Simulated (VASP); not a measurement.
# ZnSnN (P1) in VASP: single point with PBE

Aim: the single point of ZnSnN with PBE.

All numbers are computed with VASP 6.6.1; they aren't measurements. Logs are shortened: lines on timing, memory, paths and dates and some standing lists are left out, and cuts for length are marked.

## 1. The cell of the first run

The typed cell holds 3 atoms: a = 3.348 Å, b = 3.370 Å, c = 4.558 Å, α = 89.67°, β = 90.13°, γ = 76.79°.

## 2. Single point, PBE

INCAR

```
SYSTEM = ZnSnN
PREC = Accurate
ENCUT = 520
EDIFF = 1E-7
ISMEAR = 0
SIGMA = 0.1
LREAL = .FALSE.
LASPH = .TRUE.
NELM = 100
ALGO = Normal
ISIF = 2
LWAVE = .FALSE.
LCHARG = .FALSE.
GGA = PE
NBANDS = 22
```

KPOINTS

```
regular mesh
0
G
  6 6 4
  0 0 0
```

POSCAR

```
ZnSnN
1.0
    3.3345339624      0.2960095374     -0.0334678152
    0.4760978841      3.3331725080     -0.1336770149
    0.0172035147      0.2066865983      4.5535050668
Zn Sn N
1 1 1
Direct
    0.5013841326      0.4988338517      0.5946229431
   -0.0010665314      0.0006339007      0.0465098362
    0.4996823986      0.0005322477      0.3588672208
```

Potentials or basis: VASP PAW PBE potentials, release 64 (Zn, Sn_d, N).

Started as:

```console
cat potpaw_PBE.64/Zn/POTCAR potpaw_PBE.64/Sn_d/POTCAR potpaw_PBE.64/N/POTCAR > POTCAR
mpirun -np 1 vasp_std > vasp.out
```

OUTCAR:

```text
SYSTEM = ZnSnN
   PREC = Accurate
   ENCUT = 520
   EDIFF = 1E-7
   ISMEAR = 0
   LREAL = .FALSE.
   LASPH = .TRUE.
   NELM = 100
   ISIF = 2
   GGA = PE

 ion  position               nearest neighbor table
   1  0.501  0.499  0.595-   3 2.00   3 2.00   2 2.92   2 2.95   2 3.25   2 3.26   2 3.34   2 3.34

   2  0.999  0.001  0.047-   3 2.20   3 2.20   1 2.92   1 2.95   1 3.25   1 3.26   1 3.34   1 3.34

   3  0.500  0.001  0.359-   1 2.00   1 2.00   2 2.20   2 2.20

  LATTYP: Found a triclinic cell.
 ALAT       =     3.3696554286
 B/A-ratio  =     1.5624627367
 C/A-ratio  =     1.3527276111
 COS(alpha) =     0.0022736360
 COS(beta)  =     0.0057562298
 COS(gamma) =     0.7853663764

  Lattice vectors:

 A1 = (  -0.4760978841,  -3.3331725080,   0.1336770149)
 A2 = (  -3.8106318465,  -3.6291820454,   0.1671448301)
 A3 = (  -0.0172035147,  -0.2066865983,  -4.5535050668)

Analysis of symmetry for initial positions (statically):
=====================================================================
 Subroutine PRICEL returns:
 Original cell was already a primitive cell.

 Routine SETGRP: Setting up the symmetry group for a
 triclinic supercell.

 Subroutine GETGRP returns: Found  1 space group operations
 (whereof  1 operations were pure point group operations)
 out of a pool of  2 trial point group operations.

The static configuration has the point symmetry C_1 .

Analysis of symmetry for dynamics (positions and initial velocities):
=====================================================================
 Subroutine PRICEL returns:
 Original cell was already a primitive cell.

 Routine SETGRP: Setting up the symmetry group for a
 triclinic supercell.

 Subroutine GETGRP returns: Found  1 space group operations
 (whereof  1 operations were pure point group operations)
 out of a pool of  2 trial point group operations.

The dynamic configuration has the point symmetry C_1 .

 Subroutine INISYM returns: Found  1 space group operations
 (whereof  1 operations are pure point group operations),
 and found     1 'primitive' translations

----------------------------------------------------------------------------------------

                                     Primitive cell

  volume of cell :      50.0586

  direct lattice vectors                    reciprocal lattice vectors
     3.334533962  0.296009537 -0.033467815     0.303748738 -0.043353436  0.000820253
     0.476097884  3.333172508 -0.133677015    -0.027064227  0.303332145 -0.013666195
     0.017203515  0.206686598  4.553505067     0.001438000  0.008586263  0.219215875

  length of vectors
     3.347813986  3.369655429  4.558225938     0.306828110  0.304843611  0.219388677

  position of ions in fractional coordinates (direct lattice)
     0.501384133  0.498833852  0.594622943
     0.998933469  0.000633901  0.046509836
     0.499682399  0.000532248  0.358867221

  ion indices of the primitive-cell ions
   primitive index   ion index
                 1           1
                 2           2
                 3           3

----------------------------------------------------------------------------------------

 KPOINTS: regular mesh

Automatic generation of k-mesh.
 Grid dimensions read from file:
 generate k-points for:    6    6    4

 Generating k-lattice:

  Cartesian coordinates                     Fractional coordinates (reciprocal lattice)
     0.050624790 -0.007225573  0.000136709     0.166666667  0.000000000  0.000000000
    -0.004510705  0.050555357 -0.002277699     0.000000000  0.166666667  0.000000000
     0.000359500  0.002146566  0.054803969    -0.000000000  0.000000000  0.250000000

  Length of vectors
     0.051138018  0.050807269  0.054847169

  Shift w.r.t. Gamma in fractional coordinates (k-lattice)
     0.000000000  0.000000000  0.000000000

 Subroutine IBZKPT returns following result:
 ===========================================

 Found     76 irreducible k-points:

 Following reciprocal coordinates:
            Coordinates               Weight
  0.000000  0.000000  0.000000      1.000000
  0.166667  0.000000  0.000000      2.000000
  0.333333  0.000000 -0.000000      2.000000
  0.500000  0.000000 -0.000000      1.000000
 -0.000000  0.166667 -0.000000      2.000000
  0.166667  0.166667  0.000000      2.000000
[... 16 lines left out ...]
  0.333333 -0.000000  0.250000      2.000000
  0.500000  0.000000  0.250000      2.000000
 [... further k-points ...]
   k-points           NKPTS =     76   k-points in BZ     NKDIM =     76   number of bands    NBANDS=     22
   number of dos      NEDOS =    301   number of ions     NIONS =      3
   total plane-waves  NPLWV =  28224
   dimension x,y,z NGX =    28 NGY =   28 NGZ =   36
   dimension x,y,z NGXF=    56 NGYF=   56 NGZF=   72
   ions per type =               1   1   1
   NGX,Y,Z   is equivalent  to a cutoff of  13.90, 13.81, 13.13 a.u.
   NGXF,Y,Z  is equivalent  to a cutoff of  27.81, 27.63, 26.26 a.u.
 SYSTEM =  ZnSnN
   PREC   = accura    normal or accurate (medium, high low for compatibility)
   ISTART =      0    job   : 0-new  1-cont  2-samecut
   ICHARG =      2    charge: 1-file 2-atom 10-const
   ISPIN  =      1    spin polarized calculation?
   LNONCOLLINEAR =      F non collinear calculations
   LSORBIT =      F    spin-orbit coupling
   LASPH  =      T    aspherical Exc in radial PAW
   ENCUT  =  520.0 eV  38.22 Ry    6.18 a.u.   6.22  6.27  8.48*2*pi/ulx,y,z
   NELM   =    100;   NELMIN=  2; NELMDL= -5     # of ELM steps
   EDIFF  = 0.1E-06   stopping-criterion for ELM
   LREAL  =      F    real-space projection
   EDIFFG = 0.1E-05   stopping-criterion for IOM
   NSW    =      0    number of steps for IOM
   IBRION =     -1    ionic relax: 0-MD 1-quasi-New 2-CG
   NFREE  =      0    steps in history (QN), initial steepest desc. (CG)
   ISIF   =      2    stress and relaxation
   ISYM   =      2    0-nonsym 1-usesym 2-fastsym
   POTIM  = 0.5000    time-step for ionic-motion
   TEBEG  =    0.0;   TEEND  =   0.0 temperature during run
   PSTRESS=    0.0 pullay stress
   NELECT =      31.0000    total number of electrons
   NUPDOWN=      -1.0000    fix difference up-down
   EMIN   =  10.00;   EMAX   =-10.00  energy-range for DOS
   EFERMI =   0.00;   METHOD = LEGACY
   ISMEAR =     0;   SIGMA  =   0.10  broadening in eV -4-tet -1-fermi 0-gaus
   EFERMI_NEDOS =   21; number of points for ismear=-14 and -15
   IALGO  =     38    algorithm
   IMIX   =      4    mixing-type and parameters
     AMIX     =   0.40;   BMIX     =  1.00
     AMIX_MAG =   1.60;   BMIX_MAG =  1.00
  volume/ion in A,a.u.               =      16.69       112.60
  Fermi-wavevector in a.u.,A,eV,Ry     =   1.395412  2.636946 26.492912  1.947174
  Thomas-Fermi vector in A             =   2.518866
   LORBIT       =      0    0 simple, 1 ext, 2 COOP (PROOUT), +10 PAW based schemes
   GGA     = PE    functional components
   LHFCALC =     F    Hartree Fock is set to
   AEXX    =    0.0000 exact exchange contribution
   IVDW    =     0    specifies the selected vdW correction
   LEPSILON=     F    determine dielectric tensor
   LRPA    =     F    only Hartree local field effects (RPA)
 non-spin polarized calculation
 Gauss-broadening in eV      SIGMA  =   0.10
  energy-cutoff  :      520.00
  volume of cell :       50.06
 maximum number of plane-waves:      1365
 NGX is ok and might be reduce to    28
   NGX = 13   NGY = 13   NGZ = 17

 number of electron      31.0000009 magnetization

 Free energy of the ion-electron system (eV)
  ---------------------------------------------------
  ext. energy  EPLUGINS =         0.00000000
  ---------------------------------------------------
  free energy    TOTEN  =       -12.55764196 eV

  energy without entropy =      -12.55242511  energy(sigma->0) =      -12.55503353

 E-fermi :   5.9449     XC(G=0): -10.7993

 val. band max:        5.9241648345   @ k =   0.1667   0.3333   0.2500
 cond. band min:       5.9777674314   @ k =  -0.1667  -0.3333   0.2500
 fundamental gap:      0.0536025970
 Fermi energy:         5.9448614506

 k-point     1 :       0.0000    0.0000    0.0000
  band No.  band energies     occupation
      1     -15.7148      2.00000
      2     -15.5364      2.00000
      3     -15.5101      2.00000
      4     -15.4921      2.00000
      5     -15.4890      2.00000
      6      -9.4892      2.00000
[... 14 lines left out ...]
     21      15.4390      0.00000
     22      15.9968      0.00000

 k-point     2 :       0.1667    0.0000    0.0000
  band No.  band energies     occupation
      1     -15.6917      2.00000
      2     -15.5352      2.00000
      3     -15.5112      2.00000
      4     -15.5072      2.00000
      5     -15.4916      2.00000
      6      -9.2699      2.00000
[... 14 lines left out ...]
     21      14.8722      0.00000
     22      15.3931      0.00000

 k-point     3 :       0.3333    0.0000   -0.0000
  band No.  band energies     occupation
      1     -15.6602      2.00000
      2     -15.5970      2.00000
      3     -15.5197      2.00000
      4     -15.5055      2.00000
      5     -15.4420      2.00000
      6      -8.7583      2.00000
[... 14 lines left out ...]
     21      14.2902      0.00000
     22      15.5722      0.00000

 k-point     4 :       0.5000    0.0000   -0.0000
  band No.  band energies     occupation
      1     -15.6410      2.00000
      2     -15.6398      2.00000
      3     -15.5248      2.00000
      4     -15.5042      2.00000
      5     -15.4072      2.00000
      6      -8.4483      2.00000
[... 14 lines left out ...]
     21      14.0640      0.00000
     22      15.1262      0.00000

 k-point     5 :      -0.0000    0.1667   -0.0000
  band No.  band energies     occupation
      1     -15.6908      2.00000
      2     -15.5316      2.00000
      3     -15.5224      2.00000
      4     -15.4945      2.00000
      5     -15.4891      2.00000
      6      -9.3265      2.00000
[... 417 lines left out ...]
 k-point    22 :       0.1667    0.0000    0.2500
  band No.  band energies     occupation
      1     -15.6903      2.00000
      2     -15.5366      2.00000
      3     -15.5115      2.00000
      4     -15.5080      2.00000
      5     -15.4889      2.00000
      6      -9.1688      2.00000
[... 14 lines left out ...]
     21      14.9068      0.00000
     22      15.6980      0.00000

 k-point    23 :       0.3333   -0.0000    0.2500
  band No.  band energies     occupation
      1     -15.6602      2.00000
      2     -15.6019      2.00000
      3     -15.5196      2.00000
      4     -15.5062      2.00000
      5     -15.4391      2.00000
      6      -8.6637      2.00000
[... 14 lines left out ...]
     21      14.7128      0.00000
     22      15.7300      0.00000

 k-point    24 :       0.5000    0.0000    0.2500
  band No.  band energies     occupation
      1     -15.6480      2.00000
      2     -15.6398      2.00000
      3     -15.5244      2.00000
      4     -15.5051      2.00000
      5     -15.4045      2.00000
      6      -8.3621      2.00000
[... 14 lines left out ...]
     21      14.5419      0.00000
     22      15.4454      0.00000

 [... further k-points ...]

------------------------ aborting loop because EDIFF is reached ----------------------------------------

  FORCE on cell =-STRESS in cart. coord.  units (eV):
  Direction    XX          YY          ZZ          XY          YZ          ZX
  --------------------------------------------------------------------------------------
  -------------------------------------------------------------------------------------
  Total        0.0452351      0.1740935      0.1445395      0.1039627     -0.0384342      0.0165203
  in kB        1.4477959      5.5720389      4.6261321      3.3274329     -1.2301245      0.5287482
  external PRESSURE =       3.8819890 kB  Pullay stress =       0.0000000 kB

 VOLUME and BASIS-vectors are now :
 -----------------------------------------------------------------------------
  energy-cutoff  :      520.00
  volume of cell :       50.06
      direct lattice vectors                 reciprocal lattice vectors
     3.334533962  0.296009537 -0.033467815     0.303748738 -0.043353436  0.000820253
     0.476097884  3.333172508 -0.133677015    -0.027064227  0.303332145 -0.013666195
     0.017203515  0.206686598  4.553505067     0.001438000  0.008586263  0.219215875

 POSITION                                       TOTAL-FORCE (eV/Angst)
 -----------------------------------------------------------------------------------
      1.91961      1.93401      2.62416        -0.001768      0.000266      0.050626
      3.33208      0.30742      0.17827         0.004242     -0.001701     -0.013396
      1.67264      0.22386      1.61731        -0.002474      0.001436     -0.037230
 -----------------------------------------------------------------------------------
    total drift:                               -0.000407      0.000205      0.000332

  FREE ENERGIE OF THE ION-ELECTRON SYSTEM (eV)
  ---------------------------------------------------
  free  energy   TOTEN  =       -12.5576419581 eV

  energy  without entropy=      -12.5524251067  energy(sigma->0) =      -12.55503353
```

Run time: 38 s. Hardware: 1 thread of Intel Xeon 6975P-C (Granite Rapids), shared host; peak memory 0.23 GiB.

What came out:

* Free energy: -12.5576 eV
* Pressure: 0.4 GPa
* Largest force: 0.051 eV/Å
* Band gap on the k mesh: zero (an odd number of electrons rules out a gap without spin polarisation)

Forces in eV/Å, atoms in the order of the input:
```
Zn  -0.002  0.000  0.051
Sn   0.004 -0.002 -0.013
N   -0.002  0.001 -0.037
```

Levels at points of the mesh, in eV from the Fermi level:
```csv
k point,band 14,band 15,band 16,band 17,band 18,band 19
"(0.00, 0.00, 0.00)",-2.56,-2.04,1.84,4.07,5.01,7.09
"(0.50, 0.00, 0.00)",-2.39,-1.82,-1.63,1.65,4.20,6.19
"(0.00, 0.50, 0.00)",-3.22,-2.27,-1.15,2.11,4.21,6.57
"(0.50, 0.50, 0.00)",-3.45,-2.31,-1.24,1.37,2.54,4.77
"(0.00, 0.00, 0.50)",-1.72,-1.17,-0.67,4.40,5.68,6.68
"(0.50, 0.00, 0.50)",-4.61,-1.63,1.19,3.24,3.95,5.69
"(0.00, 0.50, 0.50)",-4.02,-2.09,-0.07,2.21,3.87,6.29
"(0.50, 0.50, 0.50)",-4.43,-2.38,-0.89,1.37,1.83,4.10
```

Caveat: spin-orbit coupling is left out, which moves the levels of the heavy elements.

The gap in the log of VASP goes by the Fermi energy; the results here count the filled bands.